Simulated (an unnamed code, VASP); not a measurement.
## Two plane-wave programs on Ta3N5

```
Ta N
1.0
     1.93620   -5.13046    0.00000
     1.93620    5.13046    0.00000
     0.00000    0.00000   10.29614
Ta N
6 10
Direct
  0.80325 0.19675 0.25000
  0.19675 0.80325 0.75000
  0.86666 0.13334 0.55997
  0.13334 0.86666 0.05997
  0.13334 0.86666 0.44003
  0.86666 0.13334 0.94003
  0.23693 0.76307 0.25000
  0.76307 0.23693 0.75000
  0.95303 0.04697 0.11876
  0.04697 0.95303 0.61876
  0.04697 0.95303 0.88124
  0.95303 0.04697 0.38124
  0.69210 0.30790 0.07405
  0.30790 0.69210 0.57405
  0.30790 0.69210 0.92595
  0.69210 0.30790 0.42595
```

Alike in both runs: functional r2SCAN; k mesh 8 × 8 × 4; occupations gaussian, width 0.02 eV; no spin polarisation.

The unnamed code relaxed the structure, and its values are those at the end. VASP's run is a single point on that final structure, the one shown.

```csv
,VASP,unnamed code
version,VASP 6.6.1,unnamed code
potentials or method,"VASP PAW PBE potentials, release 64 (Ta_pv, N)","scalar-relativistic, plane waves, PAW"
plane-wave cutoff (eV),520,500
valence electrons in the cell,116,128
```

|  | VASP | unnamed code | unnamed code less VASP |
| --- | --- | --- | --- |
| gap on the k mesh at the Fermi level (eV) | 1.60 | 1.61 | +0.010 |
| least direct gap on the mesh (eV) | 1.82 | 1.84 | +0.012 |
| pressure (GPa) | 1.4 | 0.0 | -1.38 |
| rms of the force components (eV/Å) | 0.023 | 0.001 | -0.0221 |

VASP's potentials were made for PBE, not for r2SCAN. VASP's potentials hold 116 valence electrons a cell and the unnamed code's 128, so a difference there can come from the potentials and not from the codes.

Spin-orbit coupling is off throughout.

Time and hardware:

|  | unnamed code | VASP |
| --- | --- | --- |
| wall time | 5.0 min | not given |
| run on | 4 threads | 4 cores (one MPI rank each) |
| processor | Arm Neoverse V1 | AMD EPYC 9755 |
| launch command | `dft run input.yaml --threads 4 --pin off --max-ram 10240MiB --backend cpu --events-out ev --progress --plain --runs-dir out` | `mpirun -np 4 vasp_std > vasp.out` |

Each time is that of a single run on a host shared with other jobs, which can slow it. The unnamed code's time covers its whole relaxation, of 7 steps. The unnamed code was a development build.
